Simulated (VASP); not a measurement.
## SnO: single point with PBE+D3(BJ)

System: SnO, a slab with vacuum.

```
Sn O
1.0
     3.82017    0.00000    0.00000
     0.00000    3.82017    0.00000
     0.00000    0.00000   22.22607
Sn O
4 4
Direct
  0.50000 0.00000 0.20246
  0.00000 0.50000 0.30878
  0.00000 0.87500 0.50000
  0.50000 0.37500 0.60632
  0.00000 0.00000 0.25562
  0.50000 0.50000 0.25562
  0.50000 0.87500 0.55316
  0.00000 0.37500 0.55316
```

This cell differs from its parent crystal: layers slid over each other.

* Program: VASP 6.6.1
* Task: single point
* Functional: PBE
* Dispersion: D3(BJ)
* Potentials or basis: VASP PAW PBE potentials, release 64 (Sn_d, O)
* Cutoff: 520 eV
* k mesh: 7 × 7 × 1
* Occupations: gaussian, width 0.05 eV
* Spin: no spin polarisation

- Largest force: 0.130 eV/Å
- Band gap on the k mesh: 2.50 eV (least direct gap 2.58 eV)
- Dispersion energy per atom: -0.154 eV

Forces on the atoms (eV/Å):
```
Sn   0.000 -0.003 -0.083
Sn   0.000 -0.017  0.128
Sn   0.000  0.017 -0.128
Sn   0.000  0.003  0.083
O    0.000 -0.015  0.006
O    0.000  0.006  0.006
O    0.000 -0.006 -0.006
O    0.000  0.015 -0.006
```

Levels at points of the mesh, in eV from the valence-band top:
| k point | band 38 | band 39 | band 40 | band 41 | band 42 | band 43 |
| --- | --- | --- | --- | --- | --- | --- |
| (0.00, 0.00, 0.00) | -1.93 | -0.57 | -0.03 | 2.55 | 2.88 | 2.88 |

Wall time 11 min on 1 thread of Oxide Virtual Turin-like Processor (shared host), peak memory 0.41 GiB.

Caveat: the cell differs from its parent crystal (layers slid over each other); spin-orbit coupling is left out, which moves the levels of the heavy elements.
